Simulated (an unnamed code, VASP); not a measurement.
# One calculation of BiSe3, two programs

The input INCAR:

```
SYSTEM = BiSe3
PREC = Accurate
ENCUT = 600
EDIFF = 1E-6
ISMEAR = 0
SIGMA = 0.1
LREAL = .FALSE.
LASPH = .TRUE.
NELM = 80
ALGO = Normal
ISIF = 3
LWAVE = .FALSE.
LCHARG = .FALSE.
GGA = PE
IBRION = 2
NSW = 90
EDIFFG = -0.04
```

KPOINTS

```
Automatic mesh
0
G
  4 4 4
  0 0 0
```

File POSCAR:

```
BiSe3
1.0
    4.8318746400      0.0000000000      0.0000000000
    0.0000000000      4.8318746400      0.0000000000
    0.0000000000      0.0000000000      4.8318746400
Bi Se
1 3
Direct
    0.0000000000      0.0000000000      0.0000000000
    0.0000000000      0.5000000000      0.5000000000
    0.5000000000      0.0000000000      0.5000000000
    0.5000000000      0.5000000000      0.0000000000
```

Input for the unnamed code:

```yaml
crystal:
  lattice:
    - [4.83187464, 0.0, 0.0]
    - [0.0, 4.83187464, 0.0]
    - [0.0, 0.0, 4.83187464]
  atoms:
    - { symbol: Bi, position: [0.0, 0.0, 0.0] }
    - { symbol: Se, position: [0.0, 0.5, 0.5] }
    - { symbol: Se, position: [0.5, 0.0, 0.5] }
    - { symbol: Se, position: [0.5, 0.5, 0.0] }
basis:
  ecutwfc: 420
kpoints:
  mp_grid: { grid: [4, 4, 4] }
hamiltonian:
  xc: pbe
scf:
  occupations: { method: gaussian, width: 0.1 }
  lower_state_search: "off"
output:
  forces: true
  stress: true
  eigenvalues: true
relax:
  adjacent_minimum: "off"
  f_tol: 0.04
  max_steps: 70
  cell: { stress_tol: 0.4 }
```

Change from the starting cell: species swapped into the ZrPt3 type (Pm-3m, No. 221).

Alike in both runs: task relaxation of cell and atoms; functional PBE; k mesh 4 × 4 × 4; occupations gaussian, width 0.1 eV; no spin polarisation.

|  | VASP | unnamed code |
| --- | --- | --- |
| version | VASP 6.6.1 | unnamed code |
| potentials or method | VASP PAW PBE potentials, release 64 (Bi_d, Se), cutoff 600 eV | scalar-relativistic, plane waves, PAW |
| valence electrons in the cell | 33 | 63 |

|  | VASP | unnamed code | unnamed code less VASP |
| --- | --- | --- | --- |
| gap on the k mesh at the Fermi level, each at its own relaxed structure (eV) | none | none | - |
| relaxed volume (Å³/atom) | 23.59 | 23.59 | +0.004 |
| relaxed cell length with the largest relative difference (Å) | 4.553 | 4.553 | +0.0002 |

A gap of «none» marks a metal or a gap that the smearing closes. VASP's potentials hold 33 valence electrons a cell and the unnamed code's 63, so a difference there can come from the potentials and not from the codes.

Neither program's run includes spin-orbit coupling. Noted on VASP's run: the volume moved by over 15 %.

Time and hardware:

- unnamed code: 26 s of wall time on 1 thread of an Arm Neoverse N1, started by `dft run input.yaml --threads 1 --pin off --max-ram 2560MiB --backend cpu --events-out ev --progress --plain --runs-dir out`.

Each time is that of a single run on a shared host, so it is rough. The unnamed code's time covers its whole relaxation, of 5 steps. The unnamed code was a development build. These times show the scale of the cost.
